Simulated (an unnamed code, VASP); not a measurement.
**Two plane-wave programs on BaO**

```xyz
2
Lattice="0.0000 2.7870 2.7870 2.7870 0.0000 2.7870 2.7870 2.7870 0.0000" Properties=species:S:1:pos:R:3 pbc="T T T"
Ba    0.0000    0.0000    0.0000
O     2.7870    2.7870    2.7870
```

Alike in both runs: functional PBE; k mesh 8 × 8 × 8; occupations gaussian, width 0.02 eV; no spin polarisation.

The unnamed code relaxed the structure, and its values are those at the end. VASP's run is a single point on that final structure, the one shown.

|  | VASP | unnamed code |
| --- | --- | --- |
| version | VASP 6.6.1 | unnamed code |
| potentials or method | VASP PAW PBE potentials, release 64 (Ba_sv, O_h) | scalar-relativistic, plane waves, PAW |
| plane-wave cutoff (eV) | 1340 | 420 |
| valence electrons in the cell | 16 | 16 |

|  | VASP | unnamed code | unnamed code less VASP |
| --- | --- | --- | --- |
| gap on the k mesh at the Fermi level (eV) | 2.04 | 2.10 | +0.063 |
| least direct gap on the mesh (eV) | 2.04 | 2.10 | +0.063 |
| pressure (GPa) | 1.5 | 0.0 | -1.50 |

Neither program's run includes spin-orbit coupling.
